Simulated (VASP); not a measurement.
# Be2Ga (C15 type) (Fd-3m) in VASP: further runs

The runs below take Be2Ga (C15 type) through single point, relaxation of cell and atoms, with r2SCAN.

Program: VASP 6.6.1. These are calculated values, not measurements. Logs are shortened: lines on timing, memory, paths and dates and some standing lists are left out, and cuts for length are marked.

### Step 1. The cell of the first run

The structure is cubic, space group Fd-3m (No. 227). The conventional cell has a = 6.378 Å, b = 6.378 Å, c = 6.378 Å, α = 90.00°, β = 90.00°, γ = 90.00°. Within 3.5 Å of Ga (site symmetry -43m) lie 12 Be at 2.64 Å and 4 Ga at 2.76 Å. Within 3.0 Å of Be (site symmetry -3m) lie 6 Be at 2.25 Å and 6 Ga at 2.64 Å.

### Step 2. Single point, r2SCAN

Input file POSCAR:

```
Be2Ga
1.0
    0.0000000000      3.1887544466      3.1887544466
    3.1887544466      0.0000000000      3.1887544466
    3.1887544466      3.1887544466      0.0000000000
Ga Be
2 4
Direct
    0.1250000000      0.1250000000      0.1250000000
   -0.1250000000     -0.1250000000     -0.1250000000
    0.5000000000      0.5000000000      0.5000000000
    0.5000000000      0.5000000000      0.0000000000
    0.5000000000      0.0000000000      0.5000000000
    0.0000000000      0.5000000000      0.5000000000
```

Input file INCAR.step1:

```
PREC = Accurate
ENCUT = 520
ISMEAR = -1
SIGMA = 0.05
LREAL = F
LASPH = T
NELM = 80
NBANDS = 26
GGA = PE
ALGO = Normal
EDIFF = 1E-4
LWAVE = T
LCHARG = F
```

Input file INCAR.step2:

```
PREC = Accurate
ENCUT = 520
EDIFF = 1E-6
ISMEAR = -1
SIGMA = 0.05
LREAL = F
LASPH = T
NELM = 80
ALGO = Normal
ISIF = 2
LWAVE = F
LCHARG = F
METAGGA = R2SCAN
LMIXTAU = T
NBANDS = 26
ISTART = 1
```

Input file KPOINTS:

```
Automatic mesh
0
Gamma
  9 9 9
```

Potentials or basis: VASP PAW PBE potentials, release 64 (Ga_d, Be).

Launch:

```sh
$ cat potpaw_PBE.64/Ga_d/POTCAR potpaw_PBE.64/Be/POTCAR > POTCAR
$ cp INCAR.step1 INCAR
$ mpirun -np 1 vasp_std > vasp.out
$ cp INCAR.step2 INCAR
$ mpirun -np 1 vasp_std > vasp.out
```

OUTCAR:

```text
PREC = Accurate
   ENCUT = 520
   EDIFF = 1E-6
   ISMEAR = -1
   LREAL = F
   LASPH = T
   NELM = 80
   ISIF = 2
   METAGGA = R2SCAN
   ISTART = 1

 ion  position               nearest neighbor table
   1  0.125  0.125  0.125-   4 2.64   5 2.64   6 2.64   3 2.64   5 2.64   6 2.64   3 2.64   4 2.64
                             6 2.64   3 2.64   4 2.64   5 2.64   2 2.76   2 2.76   2 2.76   2 2.76
   2  0.875  0.875  0.875-   4 2.64   4 2.64   5 2.64   3 2.64   4 2.64   6 2.64   3 2.64   5 2.64
                             6 2.64   3 2.64   5 2.64   6 2.64   1 2.76   1 2.76   1 2.76   1 2.76
   3  0.500  0.500  0.500-   4 2.25   5 2.25   6 2.25   4 2.25   5 2.25   6 2.25   2 2.64   1 2.64
                             2 2.64   1 2.64   2 2.64   1 2.64
   4  0.500  0.500  0.000-   3 2.25   3 2.25   5 2.25   6 2.25   5 2.25   6 2.25   1 2.64   2 2.64
                             2 2.64   1 2.64   2 2.64   1 2.64
   5  0.500  0.000  0.500-   3 2.25   4 2.25   3 2.25   4 2.25   6 2.25   6 2.25   1 2.64   1 2.64
                             2 2.64   1 2.64   2 2.64   2 2.64
   6  0.000  0.500  0.500-   3 2.25   4 2.25   5 2.25   3 2.25   4 2.25   5 2.25   1 2.64   2 2.64
                             1 2.64   2 2.64   1 2.64   2 2.64

  LATTYP: Found a face centered cubic cell.
 ALAT       =     6.3775088932

  Lattice vectors:

 A1 = (   0.0000000000,   3.1887544466,   3.1887544466)
 A2 = (   3.1887544466,   0.0000000000,   3.1887544466)
 A3 = (   3.1887544466,   3.1887544466,   0.0000000000)

Analysis of symmetry for initial positions (statically):
=====================================================================
 Subroutine PRICEL returns:
 Original cell was already a primitive cell.

 Routine SETGRP: Setting up the symmetry group for a
 face centered cubic supercell.

 Subroutine GETGRP returns: Found 48 space group operations
 (whereof 12 operations were pure point group operations)
 out of a pool of 48 trial point group operations.

The static configuration has the point symmetry D_3d.
 The point group associated with its full space group is O_h .

Analysis of symmetry for dynamics (positions and initial velocities):
=====================================================================
 Subroutine PRICEL returns:
 Original cell was already a primitive cell.

 Routine SETGRP: Setting up the symmetry group for a
 face centered cubic supercell.

 Subroutine GETGRP returns: Found 48 space group operations
 (whereof 12 operations were pure point group operations)
 out of a pool of 48 trial point group operations.

The dynamic configuration has the point symmetry D_3d.
 The point group associated with its full space group is O_h .

 Subroutine INISYM returns: Found 48 space group operations
 (whereof 12 operations are pure point group operations),
 and found     1 'primitive' translations

----------------------------------------------------------------------------------------

                                     Primitive cell

  volume of cell :      64.8475

  direct lattice vectors                    reciprocal lattice vectors
     0.000000000  3.188754447  3.188754447    -0.156801036  0.156801036  0.156801036
     3.188754447  0.000000000  3.188754447     0.156801036 -0.156801036  0.156801036
     3.188754447  3.188754447  0.000000000     0.156801036  0.156801036 -0.156801036

  length of vectors
     4.509579785  4.509579785  4.509579785     0.271587361  0.271587361  0.271587361

  position of ions in fractional coordinates (direct lattice)
     0.125000000  0.125000000  0.125000000
     0.875000000  0.875000000  0.875000000
     0.500000000  0.500000000  0.500000000
     0.500000000  0.500000000  0.000000000
     0.500000000  0.000000000  0.500000000
     0.000000000  0.500000000  0.500000000

  ion indices of the primitive-cell ions
   primitive index   ion index
                 1           1
                 2           2
                 3           3
                 4           4
                 5           5
                 6           6

----------------------------------------------------------------------------------------

 KPOINTS: Automatic mesh

Automatic generation of k-mesh.
 Grid dimensions read from file:
 generate k-points for:    9    9    9

 Generating k-lattice:

  Cartesian coordinates                     Fractional coordinates (reciprocal lattice)
    -0.017422337  0.017422337  0.017422337     0.111111111  0.000000000  0.000000000
     0.017422337 -0.017422337  0.017422337     0.000000000  0.111111111  0.000000000
     0.017422337  0.017422337 -0.017422337     0.000000000  0.000000000  0.111111111

  Length of vectors
     0.030176373  0.030176373  0.030176373

  Shift w.r.t. Gamma in fractional coordinates (k-lattice)
     0.000000000  0.000000000  0.000000000

 Subroutine IBZKPT returns following result:
 ===========================================

 Found     35 irreducible k-points:

 Following reciprocal coordinates:
            Coordinates               Weight
  0.000000  0.000000  0.000000      1.000000
  0.111111  0.000000  0.000000      8.000000
  0.222222  0.000000  0.000000      8.000000
  0.333333  0.000000  0.000000      8.000000
  0.444444  0.000000  0.000000      8.000000
  0.111111  0.111111  0.000000      6.000000
[... 16 lines left out ...]
 -0.333333  0.333333  0.000000     12.000000
  0.444444  0.444444  0.000000      6.000000
 [... further k-points ...]
   k-points           NKPTS =     35   k-points in BZ     NKDIM =     35   number of bands    NBANDS=     26
   number of dos      NEDOS =    301   number of ions     NIONS =      6
   total plane-waves  NPLWV =  46656
   dimension x,y,z NGX =    36 NGY =   36 NGZ =   36
   dimension x,y,z NGXF=    72 NGYF=   72 NGZF=   72
   ions per type =               2   4
   NGX,Y,Z   is equivalent  to a cutoff of  13.27, 13.27, 13.27 a.u.
   NGXF,Y,Z  is equivalent  to a cutoff of  26.54, 26.54, 26.54 a.u.
 SYSTEM =  unknown system
   PREC   = accura    normal or accurate (medium, high low for compatibility)
   ISTART =      1    job   : 0-new  1-cont  2-samecut
   ICHARG =      0    charge: 1-file 2-atom 10-const
   ISPIN  =      1    spin polarized calculation?
   LNONCOLLINEAR =      F non collinear calculations
   LSORBIT =      F    spin-orbit coupling
   LASPH  =      T    aspherical Exc in radial PAW
   ENCUT  =  520.0 eV  38.22 Ry    6.18 a.u.   8.38  8.38  8.38*2*pi/ulx,y,z
   NELM   =     80;   NELMIN=  2; NELMDL=  0     # of ELM steps
   EDIFF  = 0.1E-05   stopping-criterion for ELM
   LREAL  =      F    real-space projection
   EDIFFG = 0.1E-04   stopping-criterion for IOM
   NSW    =      0    number of steps for IOM
   IBRION =     -1    ionic relax: 0-MD 1-quasi-New 2-CG
   NFREE  =      0    steps in history (QN), initial steepest desc. (CG)
   ISIF   =      2    stress and relaxation
   ISYM   =      2    0-nonsym 1-usesym 2-fastsym
   POTIM  = 0.5000    time-step for ionic-motion
   TEBEG  =    0.0;   TEEND  =   0.0 temperature during run
   PSTRESS=    0.0 pullay stress
   NELECT =      34.0000    total number of electrons
   NUPDOWN=      -1.0000    fix difference up-down
   EMIN   =  10.00;   EMAX   =-10.00  energy-range for DOS
   EFERMI =   0.00;   METHOD = LEGACY
   ISMEAR =    -1;   SIGMA  =   0.05  broadening in eV -4-tet -1-fermi 0-gaus
   EFERMI_NEDOS =   21; number of points for ismear=-14 and -15
   IALGO  =     38    algorithm
   IMIX   =      4    mixing-type and parameters
     AMIX     =   0.40;   BMIX     =  1.00
     AMIX_MAG =   1.60;   BMIX_MAG =  1.00
  volume/ion in A,a.u.               =      10.81        72.94
  Fermi-wavevector in a.u.,A,eV,Ry     =   1.320090  2.494608 23.710008  1.742636
  Thomas-Fermi vector in A             =   2.449941
   LORBIT       =      0    0 simple, 1 ext, 2 COOP (PROOUT), +10 PAW based schemes
   METAGGA = R2SCAN    functional components
   LHFCALC =     F    Hartree Fock is set to
   AEXX    =    0.0000 exact exchange contribution
   IVDW    =     0    specifies the selected vdW correction
   LEPSILON=     F    determine dielectric tensor
   LRPA    =     F    only Hartree local field effects (RPA)
 non-spin polarized calculation
  energy-cutoff  :      520.00
  volume of cell :       64.85
 maximum number of plane-waves:      1807
 NGX is ok and might be reduce to    36

 number of electron      34.0000019 magnetization

 Free energy of the ion-electron system (eV)
  ---------------------------------------------------
  ext. energy  EPLUGINS =         0.00000000
  ---------------------------------------------------
  free energy    TOTEN  =       -38.81610868 eV

  energy without entropy =      -38.80426921  energy(sigma->0) =      -38.81018894

 E-fermi :   7.4078     XC(G=0): -12.2070

 val. band max:        7.3926217092   @ k =  -0.3333   0.3333   0.0000
 cond. band min:       7.4124853076   @ k =   0.1111   0.1111   0.0000
 fundamental gap:      0.0198635984
 Fermi energy:         7.4077929340

 k-point     1 :       0.0000    0.0000    0.0000
  band No.  band energies     occupation
      1      -8.6149      2.00000
      2      -8.6149      2.00000
      3      -8.5908      2.00000
      4      -8.5908      2.00000
      5      -8.5908      2.00000
      6      -8.3995      2.00000
[... 18 lines left out ...]
     25      10.7676      0.00000
     26      19.7847      0.00000

 k-point     2 :       0.1111    0.0000    0.0000
  band No.  band energies     occupation
      1      -8.6206      2.00000
      2      -8.6206      2.00000
      3      -8.5910      2.00000
      4      -8.5811      2.00000
      5      -8.5811      2.00000
      6      -8.4031      2.00000
[... 18 lines left out ...]
     25      11.4075      0.00000
     26      18.9134      0.00000

 k-point     3 :       0.2222    0.0000    0.0000
  band No.  band energies     occupation
      1      -8.6249      2.00000
      2      -8.6248      2.00000
      3      -8.5910      2.00000
      4      -8.5687      2.00000
      5      -8.5687      2.00000
      6      -8.4080      2.00000
[... 572 lines left out ...]
 k-point    23 :      -0.3333    0.3333    0.0000
  band No.  band energies     occupation
      1      -8.6569      2.00000
      2      -8.6302      2.00000
      3      -8.5859      2.00000
      4      -8.4945      2.00000
      5      -8.4895      2.00000
      6      -8.4805      2.00000
[... 18 lines left out ...]
     25      16.1978      0.00000
     26      17.1903      0.00000

 k-point    24 :       0.4444    0.4444    0.0000
  band No.  band energies     occupation
      1      -8.6216      2.00000
      2      -8.6148      2.00000
      3      -8.6148      2.00000
      4      -8.5851      2.00000
      5      -8.4943      2.00000
      6      -8.4476      2.00000
[... 18 lines left out ...]
     25      14.0318      0.00000
     26      15.0038      0.00000

 [... further k-points ...]
[... 5 lines left out ...]
  --------------------------------------------------------------------------------------
  -------------------------------------------------------------------------------------
  Total        0.0483238      0.0483238      0.0483238      0.0000000      0.0000000      0.0000000
  in kB        1.1939282      1.1939282      1.1939282      0.0000000      0.0000000      0.0000000
  external PRESSURE =       1.1939282 kB  Pullay stress =       0.0000000 kB

 VOLUME and BASIS-vectors are now :
 -----------------------------------------------------------------------------
  energy-cutoff  :      520.00
  volume of cell :       64.85
      direct lattice vectors                 reciprocal lattice vectors
     0.000000000  3.188754447  3.188754447    -0.156801036  0.156801036  0.156801036
     3.188754447  0.000000000  3.188754447     0.156801036 -0.156801036  0.156801036
     3.188754447  3.188754447  0.000000000     0.156801036  0.156801036 -0.156801036

 POSITION                                       TOTAL-FORCE (eV/Angst)
 -----------------------------------------------------------------------------------
      0.79719      0.79719      0.79719        -0.000000     -0.000000     -0.000000
      5.58032      5.58032      5.58032         0.000000     -0.000000      0.000000
      3.18875      3.18875      3.18875         0.000000      0.000000      0.000000
      1.59438      1.59438      3.18875         0.000000      0.000000      0.000000
      1.59438      3.18875      1.59438         0.000000      0.000000      0.000000
      3.18875      1.59438      1.59438         0.000000      0.000000      0.000000
 -----------------------------------------------------------------------------------
    total drift:                                0.000000      0.000000      0.000000

  FREE ENERGIE OF THE ION-ELECTRON SYSTEM (eV)
  ---------------------------------------------------
  free  energy   TOTEN  =       -38.8161086769 eV

  energy  without entropy=      -38.8042692054  energy(sigma->0) =      -38.81018894
```

Wall time 2.1 min (1 thread of Intel Xeon Platinum 8488C (Sapphire Rapids), shared host); peak memory 0.24 GiB.

Results:

| Property | Result |
| --- | --- |
| Free energy | -38.8161 eV |
| Pressure | 0.1 GPa |
| Band gap on the k mesh | zero (bands 17 and 18 overlap by 5.17 eV) |

Levels at points of the mesh, in eV from the Fermi level:
| k point | band 13 | band 14 | band 15 | band 16 | band 17 | band 18 | band 19 | band 20 | band 21 | band 22 |
| --- | --- | --- | --- | --- | --- | --- | --- | --- | --- | --- |
| (0.00, 0.00, 0.00) | -3.32 | -3.32 | -3.32 | -1.04 | -1.04 | -1.04 | -0.89 | 0.77 | 0.77 | 0.86 |

Caveat: the PAW data sets were made with another functional, which shifts forces and pressure a little.

[end of part 1 of 2]
